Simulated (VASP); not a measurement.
# ZnAg: vibrations by perturbation theory with LDA

ZnAg:

```
Zn Ag
1.0
     3.15600    0.00000    0.00000
     0.00000    3.15600    0.00000
     0.00000    0.00000    3.15600
Zn Ag
1 1
Direct
  0.50000 0.50000 0.50000
  0.00000 0.00000 0.00000
```

```yaml
Program: VASP 6.6.1
Task: vibrations by perturbation theory
Functional: LDA
Potentials_or_basis: VASP PAW LDA potentials, release 64 (Zn, Ag)
Cutoff: 500 eV
k_mesh: 5 × 5 × 5
Occupations: fermi-dirac, width 0.05 eV
Spin: no spin polarisation
Dipole_correction: no
Further_INCAR_settings: ALGO = Normal; EDIFF = 1e-08; IBRION = 8; NSW = 1
```

```yaml
Highest_phonon_frequency_at_Γ: 140 cm⁻¹
```

Phonon frequencies in cm⁻¹ (negative: imaginary):
```
              q point           frequencies
(0.000, 0.000, 0.000)  -1 -1 -1 140 140 140
```

Wall time 22 s on 1 thread of Intel(R) Xeon(R) Processor (Emerald Rapids) (shared host), peak memory 0.15 GiB.

Caveat: the k points lie up to 0.40 Å⁻¹ apart; the cell stands under pressure or tension, which shifts response properties.
